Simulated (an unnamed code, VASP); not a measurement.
**Two plane-wave programs on Ge**

File POSCAR:

```
Ge
1.0
    4.2353876242      0.0000000000      0.0000000000
   -2.1176938121      3.4603332806      0.0000000000
    0.0000000000      0.0000000000      6.6027109850
Ge
4
Direct
    0.6666666667      0.3333333333      0.0629814343
    0.3333333333      0.6666666667      0.5629814343
    0.6666666667      0.3333333333      0.4370185657
    0.3333333333      0.6666666667      0.9370185657
```

INCAR.step1

```
SYSTEM = Ge
ALGO = Normal ; EDIFF = 1E-4
ENCUT = 520 ; GGA = PE
ISMEAR = 0 ; LASPH = .TRUE.
LCHARG = .FALSE. ; LREAL = .FALSE.
LWAVE = .TRUE. ; NBANDS = 36
NELM = 100 ; PREC = Accurate
SIGMA = 0.03
```

INCAR.step2

```
SYSTEM = Ge
ALGO = Normal ; EDIFF = 1E-6
ENCUT = 520 ; ISIF = 2
ISMEAR = 0 ; ISTART = 1
LASPH = .TRUE. ; LCHARG = .TRUE.
LELF = .TRUE. ; LMIXTAU = .TRUE.
LREAL = .FALSE. ; LVHAR = .TRUE.
LWAVE = .FALSE. ; METAGGA = R2SCAN
NBANDS = 36 ; NELM = 100
PREC = Accurate ; SIGMA = 0.03
```

Contents of KPOINTS:

```
k-points
0
G
  12 12 6
  0 0 0
```

Input for the unnamed code:

```yaml
crystal:
  lattice:
    - [4.2353876242, 0.0, 0.0]
    - [-2.1176938121, 3.4603332806, 0.0]
    - [0.0, 0.0, 6.602710985]
  atoms:
    - { symbol: Ge, position: [0.6666666667, 0.3333333333, 0.0629814343] }
    - { symbol: Ge, position: [0.3333333333, 0.6666666667, 0.5629814343] }
    - { symbol: Ge, position: [0.6666666667, 0.3333333333, 0.4370185657] }
    - { symbol: Ge, position: [0.3333333333, 0.6666666667, 0.9370185657] }
basis:
  ecutwfc: 500
kpoints:
  mp_grid: { grid: [12, 12, 6] }
hamiltonian:
  xc: r2scan
scf:
  occupations: { method: gaussian, width: 0.03 }
output:
  forces: true
  stress: true
  eigenvalues: true
```

Change from the starting cell: strain +0.0600 x Voigt [1, 0, 0, 0, 0, 0], atoms carried along.

Alike in both runs: task single point; functional r2SCAN; k mesh 12 × 12 × 6; occupations gaussian, width 0.03 eV; no spin polarisation.

|  | VASP | unnamed code |
| --- | --- | --- |
| version | VASP 6.6.1 | unnamed code |
| potentials or method | VASP PAW PBE potentials, release 64 (Ge_d) | scalar-relativistic, plane waves, PAW |
| plane-wave cutoff (eV) | 520 | 500 |
| valence electrons in the cell | 56 | 56 |

VASP gave:

| Quantity | Value |
| --- | --- |
| gap on the k mesh at the Fermi level (eV) | none |
| pressure (GPa) | -3.2 |
| traceless stress, the component that is largest in VASP (GPa) | -5.05 |
| rms of the force components (eV/Å) | 0.233 |

Q: What did the unnamed code give for the same quantities?

A: gap on the k mesh at the Fermi level (eV): none; pressure (GPa): -3.3; traceless stress, the component that is largest in VASP (GPa): -5.03; rms of the force components (eV/Å): 0.231.

VASP's potentials were made for PBE, not for r2SCAN. Atom by atom the forces differ by 0.002 eV/Å (rms over components). A gap of «none» marks a metal or a gap that the smearing closes.

How long it took:

- unnamed code: 64 s of wall time on 1 thread of an Arm Neoverse V1, started by `dft run input.yaml --threads 1 --pin off --max-ram 2560MiB --backend cpu --events-out ev --progress --plain --runs-dir out`.

Each time is that of a single run on a host shared with other jobs, which can slow it. A time includes anything else that the run computed. The unnamed code was a development build.
